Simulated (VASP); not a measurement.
Crystal: LiCl.

```
Li Cl
1.0
    -2.52824    0.08306   -2.58634
    -2.52043   -2.55550    0.07525
    -5.17055    2.60994    2.61735
Li Cl
2 2
Direct
  0.98415 0.01257 0.98876
  0.51081 0.50546 0.50352
  0.27028 0.21449 0.25476
  0.73477 0.76748 0.75296
```

| Property | Result |
| --- | --- |
| Program | VASP 6.6.1 |
| Task | relaxation of cell and atoms |
| Functional | PBE |
| Potentials or basis | VASP PAW PBE potentials, release 64 (Li_sv, Cl) |
| Cutoff | 600 eV |
| k mesh | 6 × 6 × 6 |
| Occupations | gaussian, width 0.1 eV |
| Spin | no spin polarisation |

At the start: pressure -0.2 GPa; volume 17.28 Å³/atom.

Task: Where does the relaxation end?

Result: Over 9 steps the energy falls by 9.0 meV/atom and the volume is 16.99 Å³/atom (-1.7 %); space group C2 (No. 5, to 0.05 Å).

The path:
| step | energy change (eV) | largest force (eV/Å) | pressure (GPa) | volume (Å³) |
| --- | --- | --- | --- | --- |
| 1 | 0.0000 | 0.1929 | -0.21 | 69.11 |
| 2 | -0.0095 | 0.1629 | -0.16 | 68.88 |
| 3 | -0.0260 | 0.1143 | 0.08 | 68.18 |
| 4 | -0.0272 | 0.1106 | 0.19 | 67.90 |
| 5 | -0.0296 | 0.0916 | 0.03 | 68.21 |
| 6 | -0.0322 | 0.0543 | -0.32 | 68.88 |
| 7 | -0.0345 | 0.0394 | -0.07 | 68.30 |
| 8 | -0.0352 | 0.0349 | 0.15 | 67.79 |
| 9 | -0.0358 | 0.0217 | 0.07 | 67.96 |

Final structure:
```cif
data_structure
_symmetry_space_group_name_H-M 'P 1'
_symmetry_Int_Tables_number 1
_cell_length_a 3.6335
_cell_length_b 3.6338
_cell_length_c 6.3012
_cell_angle_alpha 73.181
_cell_angle_beta 73.121
_cell_angle_gamma 60.093
_cell_volume 67.96
loop_
_atom_site_label
_atom_site_type_symbol
_atom_site_fract_x
_atom_site_fract_y
_atom_site_fract_z
_atom_site_occupancy
Li1 Li 0.99524 0.00492 0.99955 1
Li2 Li 0.50629 0.49792 0.49895 1
Cl1 Cl 0.25017 0.24756 0.25081 1
Cl2 Cl 0.74830 0.74960 0.75070 1
```

Caveat: the cutoff is under 1.25 times the usual one of these potentials, so pressure, stress and relaxed cells hold a basis-set (Pulay) error.

Cost: a run of the PBE cell relaxation behind this (4 atoms in its input) took 5 min of wall time on one MPI rank of Intel Xeon 6975P-C (Granite Rapids). Launch command: `mpirun -np 1 vasp_std > vasp.out`. The host was shared with other jobs, which can slow a run.
